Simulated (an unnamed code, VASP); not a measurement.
# HfBe2Si2 in VASP and in the unnamed code

Contents of INCAR:

```
PREC = Accurate
ENCUT = 600
EDIFF = 1E-6
ISMEAR = 0
SIGMA = 0.1
LREAL = F
LASPH = T
NELM = 80
ALGO = Fast
ISIF = 3
LWAVE = F
LCHARG = F
GGA = PE
IBRION = 2
NSW = 100
EDIFFG = -0.01
```

Contents of KPOINTS:

```
Automatic mesh
0
Gamma
  12 12 10
```

The input POSCAR:

```
HfBe2Si2
1.0
    4.4933430588      0.0000000000      0.0000000000
   -2.2466715294      3.8913492368      0.0000000000
    0.0000000000      0.0000000000      4.2767212409
Hf Be Si
1 2 2
Direct
    0.0000000000      0.0000000000      0.5000000000
    0.3333333333      0.6666666667      0.5000000000
    0.6666666667      0.3333333333      0.5000000000
    0.3333333333      0.6666666667      0.0000000000
    0.6666666667      0.3333333333      0.0000000000
```

Input for the unnamed code:

```yaml
crystal:
  lattice:
    - [4.4933430588, 0.0, 0.0]
    - [-2.2466715294, 3.8913492368, 0.0]
    - [0.0, 0.0, 4.2767212409]
  atoms:
    - { symbol: Hf, position: [0.0, 0.0, 0.5] }
    - { symbol: Be, position: [0.3333333333, 0.6666666667, 0.5] }
    - { symbol: Be, position: [0.6666666667, 0.3333333333, 0.5] }
    - { symbol: Si, position: [0.3333333333, 0.6666666667, 0.0] }
    - { symbol: Si, position: [0.6666666667, 0.3333333333, 0.0] }
basis:
  ecutwfc: 420
kpoints:
  mp_grid: { grid: [12, 12, 10] }
hamiltonian:
  xc: pbe
scf:
  occupations: { method: gaussian, width: 0.1 }
output:
  forces: true
  stress: true
  eigenvalues: true
relax:
  adjacent_minimum: "off"
  f_tol: 0.01
  max_steps: 80
  cell: { stress_tol: 0.05 }
```

Alike in both runs: task relaxation of cell and atoms; functional PBE; k mesh 12 × 12 × 10; occupations gaussian, width 0.1 eV; no spin polarisation.

|  | VASP | unnamed code |
| --- | --- | --- |
| version | VASP 6.6.1 | unnamed code |
| potentials or method | VASP PAW PBE potentials, release 64 (Hf_pv, Be, Si) | scalar-relativistic, plane waves, PAW |
| plane-wave cutoff (eV) | 600 | 420 |
| valence electrons in the cell | 22 | 38 |

```csv
,VASP,unnamed code,unnamed code less VASP
"gap on the k mesh at the Fermi level, each at its own relaxed structure (eV)",none,none,-
relaxed volume (Å³/atom),14.94,14.97,+0.030
relaxed length of the cell vector where the two differ most in proportion (Å),4.553,4.557,+0.0036
```

A gap of «none» marks a metal or a gap that the smearing closes. VASP's potentials hold 22 valence electrons a cell and the unnamed code's 38, so a difference there can come from the potentials and not from the codes.

Spin-orbit coupling is off throughout.

Time and hardware:

|  | VASP | unnamed code |
| --- | --- | --- |
| wall time | not given | 93 s |
| run on | 1 core | 1 thread |
| processor | Intel Xeon 8259CL | Arm Neoverse V1 |
| launch command | `mpirun -np 1 vasp_std > vasp.out` | `dft run input.yaml --threads 1 --pin off --max-ram 2560MiB --backend cpu --events-out ev --progress --plain --runs-dir out` |

Each run was timed once on a shared host, so it is rough. The unnamed code's time covers its whole relaxation, of 7 steps. The unnamed code was a development build. These times show the scale of the cost.
